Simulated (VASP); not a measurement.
# PbS (Fm-3m) in VASP: single point with PBE

Aim: the single point of PbS with PBE.

Everything below comes from runs of VASP 6.6.1. Logs are shortened: lines on timing, memory, paths and dates and some standing lists are left out, and cuts for length are marked.

## (1) The cell of the first run

Symmetry: Fm-3m, No. 225, cubic system. The conventional cell has a = 6.009 Å, b = 6.009 Å, c = 6.009 Å, α = 90.00°, β = 90.00°, γ = 90.00°. Pb (site symmetry m-3m) has 6 S at 3.00 Å within 4.0 Å. S (site symmetry m-3m) has 6 Pb at 3.00 Å within 4.0 Å.

## (2) Single point, PBE

File INCAR:

```
PREC = Accurate
ENCUT = 500
EDIFF = 1E-6
ISMEAR = 0
SIGMA = 0.02
LREAL = F
LASPH = T
NELM = 120
ALGO = Normal
ISIF = 2
LWAVE = F
LCHARG = T
GGA = PE
LELF = T
LVHAR = T
NBANDS = 17
GGA_COMPAT = F
```

File KPOINTS:

```
regular mesh
0
Gamma
  10 10 10
```

File POSCAR:

```
PbS
1.0
    0.0000000000      3.0044370258      3.0044370258
    3.0044370258      0.0000000000      3.0044370258
    3.0044370258      3.0044370258      0.0000000000
Pb S
1 1
Direct
    0.0000000000      0.0000000000      0.0000000000
    0.5000000000      0.5000000000      0.5000000000
```

Potentials or basis: VASP PAW PBE potentials, release 64 (Pb_d, S).

On the command line:

```sh
cat potpaw_PBE.64/Pb_d/POTCAR potpaw_PBE.64/S/POTCAR > POTCAR
mpirun -np 1 vasp_std > vasp.out
```

OUTCAR:

```text
PREC = Accurate
   ENCUT = 500
   EDIFF = 1E-6
   ISMEAR = 0
   LREAL = F
   LASPH = T
   NELM = 120
   ISIF = 2
   GGA = PE

 ion  position               nearest neighbor table
   1  0.000  0.000  0.000-   2 3.00   2 3.00   2 3.00   2 3.00   2 3.00   2 3.00
   2  0.500  0.500  0.500-   1 3.00   1 3.00   1 3.00   1 3.00   1 3.00   1 3.00

  LATTYP: Found a face centered cubic cell.
 ALAT       =     6.0088740516

  Lattice vectors:

 A1 = (   0.0000000000,   3.0044370258,   3.0044370258)
 A2 = (   3.0044370258,   0.0000000000,   3.0044370258)
 A3 = (   3.0044370258,   3.0044370258,   0.0000000000)

Analysis of symmetry for initial positions (statically):
=====================================================================
 Subroutine PRICEL returns:
 Original cell was already a primitive cell.

 Routine SETGRP: Setting up the symmetry group for a
 face centered cubic supercell.

 Subroutine GETGRP returns: Found 48 space group operations
 (whereof 48 operations were pure point group operations)
 out of a pool of 48 trial point group operations.

The static configuration has the point symmetry O_h .

Analysis of symmetry for dynamics (positions and initial velocities):
=====================================================================
 Subroutine PRICEL returns:
 Original cell was already a primitive cell.

 Routine SETGRP: Setting up the symmetry group for a
 face centered cubic supercell.

 Subroutine GETGRP returns: Found 48 space group operations
 (whereof 48 operations were pure point group operations)
 out of a pool of 48 trial point group operations.

The dynamic configuration has the point symmetry O_h .

 Subroutine INISYM returns: Found 48 space group operations
 (whereof 48 operations are pure point group operations),
 and found     1 'primitive' translations

----------------------------------------------------------------------------------------

                                     Primitive cell

  volume of cell :      54.2400

  direct lattice vectors                    reciprocal lattice vectors
     0.000000000  3.004437026  3.004437026    -0.166420529  0.166420529  0.166420529
     3.004437026  0.000000000  3.004437026     0.166420529 -0.166420529  0.166420529
     3.004437026  3.004437026  0.000000000     0.166420529  0.166420529 -0.166420529

  length of vectors
     4.248915589  4.248915589  4.248915589     0.288248812  0.288248812  0.288248812

  position of ions in fractional coordinates (direct lattice)
     0.000000000  0.000000000  0.000000000
     0.500000000  0.500000000  0.500000000

  ion indices of the primitive-cell ions
   primitive index   ion index
                 1           1
                 2           2

----------------------------------------------------------------------------------------

 KPOINTS: regular mesh

Automatic generation of k-mesh.
 Grid dimensions read from file:
 generate k-points for:   10   10   10

 Generating k-lattice:

  Cartesian coordinates                     Fractional coordinates (reciprocal lattice)
    -0.016642053  0.016642053  0.016642053     0.100000000  0.000000000  0.000000000
     0.016642053 -0.016642053  0.016642053     0.000000000  0.100000000  0.000000000
     0.016642053  0.016642053 -0.016642053     0.000000000  0.000000000  0.100000000

  Length of vectors
     0.028824881  0.028824881  0.028824881

  Shift w.r.t. Gamma in fractional coordinates (k-lattice)
     0.000000000  0.000000000  0.000000000

 Subroutine IBZKPT returns following result:
 ===========================================

 Found     47 irreducible k-points:

 Following reciprocal coordinates:
            Coordinates               Weight
  0.000000  0.000000  0.000000      1.000000
  0.100000  0.000000  0.000000      8.000000
  0.200000  0.000000  0.000000      8.000000
  0.300000  0.000000  0.000000      8.000000
  0.400000  0.000000  0.000000      8.000000
  0.500000  0.000000  0.000000      4.000000
[... 16 lines left out ...]
  0.300000  0.300000  0.000000      6.000000
  0.400000  0.300000  0.000000     24.000000
 [... further k-points ...]
   k-points           NKPTS =     47   k-points in BZ     NKDIM =     47   number of bands    NBANDS=     17
   number of dos      NEDOS =    301   number of ions     NIONS =      2
   total plane-waves  NPLWV =  32768
   dimension x,y,z NGX =    32 NGY =   32 NGZ =   32
   dimension x,y,z NGXF=    64 NGYF=   64 NGZF=   64
   ions per type =               1   1
   NGX,Y,Z   is equivalent  to a cutoff of  12.52, 12.52, 12.52 a.u.
   NGXF,Y,Z  is equivalent  to a cutoff of  25.04, 25.04, 25.04 a.u.
 SYSTEM =  unknown system
   PREC   = accura    normal or accurate (medium, high low for compatibility)
   ISTART =      0    job   : 0-new  1-cont  2-samecut
   ICHARG =      2    charge: 1-file 2-atom 10-const
   ISPIN  =      1    spin polarized calculation?
   LNONCOLLINEAR =      F non collinear calculations
   LSORBIT =      F    spin-orbit coupling
   LASPH  =      T    aspherical Exc in radial PAW
   ENCUT  =  500.0 eV  36.75 Ry    6.06 a.u.   7.75  7.75  7.75*2*pi/ulx,y,z
   NELM   =    120;   NELMIN=  2; NELMDL= -5     # of ELM steps
   EDIFF  = 0.1E-05   stopping-criterion for ELM
   LREAL  =      F    real-space projection
   EDIFFG = 0.1E-04   stopping-criterion for IOM
   NSW    =      0    number of steps for IOM
   IBRION =     -1    ionic relax: 0-MD 1-quasi-New 2-CG
   NFREE  =      0    steps in history (QN), initial steepest desc. (CG)
   ISIF   =      2    stress and relaxation
   ISYM   =      2    0-nonsym 1-usesym 2-fastsym
   POTIM  = 0.5000    time-step for ionic-motion
   TEBEG  =    0.0;   TEEND  =   0.0 temperature during run
   PSTRESS=    0.0 pullay stress
   NELECT =      20.0000    total number of electrons
   NUPDOWN=      -1.0000    fix difference up-down
   EMIN   =  10.00;   EMAX   =-10.00  energy-range for DOS
   EFERMI =   0.00;   METHOD = LEGACY
   ISMEAR =     0;   SIGMA  =   0.02  broadening in eV -4-tet -1-fermi 0-gaus
   EFERMI_NEDOS =   21; number of points for ismear=-14 and -15
   IALGO  =     38    algorithm
   IMIX   =      4    mixing-type and parameters
     AMIX     =   0.40;   BMIX     =  1.00
     AMIX_MAG =   1.60;   BMIX_MAG =  1.00
  volume/ion in A,a.u.               =      27.12       183.01
  Fermi-wavevector in a.u.,A,eV,Ry     =   1.173938  2.218421 18.750594  1.378130
  Thomas-Fermi vector in A             =   2.310343
   LORBIT       =      0    0 simple, 1 ext, 2 COOP (PROOUT), +10 PAW based schemes
   GGA     = PE    functional components
   LHFCALC =     F    Hartree Fock is set to
   AEXX    =    0.0000 exact exchange contribution
   IVDW    =     0    specifies the selected vdW correction
   LEPSILON=     F    determine dielectric tensor
   LRPA    =     F    only Hartree local field effects (RPA)
 non-spin polarized calculation
 Gauss-broadening in eV      SIGMA  =   0.02
  energy-cutoff  :      500.00
  volume of cell :       54.24
 maximum number of plane-waves:      1411
   NGX = 15   NGY = 15   NGZ = 15

 number of electron      20.0000003 magnetization

 Free energy of the ion-electron system (eV)
  ---------------------------------------------------
  ext. energy  EPLUGINS =         0.00000000
  ---------------------------------------------------
  free energy    TOTEN  =        -8.76945174 eV

  energy without entropy =       -8.76945174  energy(sigma->0) =       -8.76945174

 E-fermi :   5.4306     XC(G=0):  -9.5005

 val. band max:        5.2817558257   @ k =   0.5000   0.0000   0.0000
 cond. band min:       5.7806150419   @ k =   0.5000   0.0000   0.0000
 fundamental gap:      0.4988592162
 Fermi energy:         5.4306411481

 k-point     1 :       0.0000    0.0000    0.0000
  band No.  band energies     occupation
      1     -11.4463      2.00000
      2     -11.4463      2.00000
      3     -11.4463      2.00000
      4     -11.4289      2.00000
      5     -11.4289      2.00000
      6      -7.9335      2.00000
[... 9 lines left out ...]
     16      12.1480      0.00000
     17      14.0877      0.00000

 k-point     2 :       0.1000    0.0000    0.0000
  band No.  band energies     occupation
      1     -11.4458      2.00000
      2     -11.4441      2.00000
      3     -11.4441      2.00000
      4     -11.4297      2.00000
      5     -11.4297      2.00000
      6      -7.8530      2.00000
[... 9 lines left out ...]
     16      12.3866      0.00000
     17      14.8635      0.00000

 k-point     3 :       0.2000    0.0000    0.0000
  band No.  band energies     occupation
      1     -11.4447      2.00000
      2     -11.4440      2.00000
      3     -11.4440      2.00000
      4     -11.4264      2.00000
      5     -11.4264      2.00000
      6      -7.6230      2.00000
[... 9 lines left out ...]
     16      12.9516      0.00000
     17      16.2960      0.00000

 k-point     4 :       0.3000    0.0000    0.0000
  band No.  band energies     occupation
      1     -11.4500      2.00000
      2     -11.4500      2.00000
      3     -11.4436      2.00000
      4     -11.4161      2.00000
      5     -11.4161      2.00000
      6      -7.2858      2.00000
[... 9 lines left out ...]
     16      13.7862      0.00000
     17      17.4686      0.00000
[... 343 lines left out ...]
      1     -11.4549      2.00000
      2     -11.4433      2.00000
      3     -11.4403      2.00000
      4     -11.4270      2.00000
      5     -11.4152      2.00000
      6      -7.1664      2.00000
[... 9 lines left out ...]
     16      15.1480      0.00000
     17      15.5729      0.00000

 k-point    23 :       0.3000    0.3000    0.0000
  band No.  band energies     occupation
      1     -11.4974      2.00000
      2     -11.4603      2.00000
      3     -11.4143      2.00000
      4     -11.4125      2.00000
      5     -11.4125      2.00000
      6      -7.0520      2.00000
[... 9 lines left out ...]
     16      15.7465      0.00000
     17      16.1626      0.00000

 k-point    24 :       0.4000    0.3000    0.0000
  band No.  band energies     occupation
      1     -11.5140      2.00000
      2     -11.4602      2.00000
      3     -11.4173      2.00000
      4     -11.4070      2.00000
      5     -11.4023      2.00000
      6      -6.7891      2.00000
[... 9 lines left out ...]
     16      16.2435      0.00000
     17      16.9128      0.00000

 [... further k-points ...]
[... 5 lines left out ...]
  --------------------------------------------------------------------------------------
  -------------------------------------------------------------------------------------
  Total       -0.0223984     -0.0223984     -0.0223984      0.0000000     -0.0000000     -0.0000000
  in kB       -0.6616183     -0.6616183     -0.6616183      0.0000000     -0.0000000     -0.0000000
  external PRESSURE =      -0.6616183 kB  Pullay stress =       0.0000000 kB

 VOLUME and BASIS-vectors are now :
 -----------------------------------------------------------------------------
  energy-cutoff  :      500.00
  volume of cell :       54.24
      direct lattice vectors                 reciprocal lattice vectors
     0.000000000  3.004437026  3.004437026    -0.166420529  0.166420529  0.166420529
     3.004437026  0.000000000  3.004437026     0.166420529 -0.166420529  0.166420529
     3.004437026  3.004437026  0.000000000     0.166420529  0.166420529 -0.166420529

 POSITION                                       TOTAL-FORCE (eV/Angst)
 -----------------------------------------------------------------------------------
      0.00000      0.00000      0.00000        -0.000000      0.000000     -0.000000
      3.00444      3.00444      3.00444         0.000000     -0.000000      0.000000
 -----------------------------------------------------------------------------------
    total drift:                                0.000000     -0.000000     -0.000000

  FREE ENERGIE OF THE ION-ELECTRON SYSTEM (eV)
  ---------------------------------------------------
  free  energy   TOTEN  =        -8.7694517424 eV

  energy  without entropy=       -8.7694517424  energy(sigma->0) =       -8.76945174
```

Wall time 36 s (1 thread of Intel Xeon 8481C, shared host); peak memory 0.19 GiB.

Results:

```yaml
Free_energy: -8.7695 eV
Pressure: -0.1 GPa
Band_gap_on_the_k_mesh: 0.50 eV
```

Caveat: spin-orbit coupling is left out, which moves the levels of the heavy elements. A k mesh can miss the band edges.
